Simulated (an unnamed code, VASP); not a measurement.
## YMo3 in VASP and in the unnamed code

INCAR

```
ALGO = Fast
EDIFF = 1E-7
EDIFFG = -0.04
ENCUT = 600
GGA = PE
IBRION = 2
ISIF = 3
ISMEAR = 0
LASPH = True
LCHARG = False
LREAL = False
LWAVE = False
NELM = 100
NSW = 90
PREC = Accurate
SIGMA = 0.1
```

The input KPOINTS:

```
k-points
0
Gamma
  3 3 4
```

File POSCAR:

```
YMo3
1.0
    5.9145582896      0.0000000000      0.0000000000
   -2.9572791448      5.1221577309      0.0000000000
    0.0000000000      0.0000000000      4.7473455983
Y Mo
2 6
Direct
    0.3333333333      0.6666666667      0.2500000000
    0.6666666667      0.3333333333      0.7500000000
    0.8330000000      0.6660000000      0.2500000000
    0.1670000000      0.8330000000      0.7500000000
    0.3340000000      0.1670000000      0.2500000000
    0.1670000000      0.3340000000      0.7500000000
    0.8330000000      0.1670000000      0.2500000000
    0.6660000000      0.8330000000      0.7500000000
```

Input for the unnamed code:

```yaml
crystal:
  lattice:
    - [5.9145582896, 0.0, 0.0]
    - [-2.9572791448, 5.1221577309, 0.0]
    - [0.0, 0.0, 4.7473455983]
  atoms:
    - { symbol: "Y", position: [0.3333333333, 0.6666666667, 0.25] }
    - { symbol: "Y", position: [0.6666666667, 0.3333333333, 0.75] }
    - { symbol: Mo, position: [0.833, 0.666, 0.25] }
    - { symbol: Mo, position: [0.167, 0.833, 0.75] }
    - { symbol: Mo, position: [0.334, 0.167, 0.25] }
    - { symbol: Mo, position: [0.167, 0.334, 0.75] }
    - { symbol: Mo, position: [0.833, 0.167, 0.25] }
    - { symbol: Mo, position: [0.666, 0.833, 0.75] }
basis:
  ecutwfc: 420
kpoints:
  mp_grid: { grid: [3, 3, 4] }
hamiltonian:
  xc: pbe
scf:
  occupations: { method: gaussian, width: 0.1 }
  lower_state_search: "off"
output:
  forces: true
  stress: true
  eigenvalues: true
relax:
  adjacent_minimum: "off"
  f_tol: 0.04
  max_steps: 70
  cell: { stress_tol: 0.4 }
```

Alike in both runs: task relaxation of cell and atoms; functional PBE; k mesh 3 × 3 × 4; occupations gaussian, width 0.1 eV; no spin polarisation.

|  | VASP | unnamed code |
| --- | --- | --- |
| version | VASP 6.6.1 | unnamed code |
| potentials or method | VASP PAW PBE potentials, release 64 (Y_sv, Mo_sv) | scalar-relativistic, plane waves, PAW |
| plane-wave cutoff (eV) | 600 | 420 |
| valence electrons in the cell | 106 | 106 |

The unnamed code gave:

- gap on the k mesh at the Fermi level, each at its own relaxed structure (eV): none
- relaxed volume (Å³/atom): 20.60
- relaxed length of the cell vector where the two differ most in proportion (Å): 4.287

Problem. Estimate VASP's values.

Solution. gap on the k mesh at the Fermi level, each at its own relaxed structure (eV): none; relaxed volume (Å³/atom): 20.62; relaxed length of the cell vector where the two differ most in proportion (Å): 4.291.

A gap of «none» marks a metal or a gap that the smearing closes.

The k mesh is coarse, so the values compare programs but aren't converged.

Run times:

|  | VASP | unnamed code |
| --- | --- | --- |
| wall time | not given | 58 s |
| run on | 1 core | 1 thread |
| processor | AMD EPYC 9R45 (Zen 5) | Arm Neoverse V2 |
| launch command | `mpirun -np 1 vasp_std > vasp.out` | `dft run input.yaml --threads 1 --pin off --max-ram 2560MiB --backend cpu --events-out ev --progress --plain --runs-dir out` |

Each time is that of a single run on a host shared with other jobs, which can slow it. The unnamed code's time covers its whole relaxation, of 11 steps. The unnamed code was a development build.
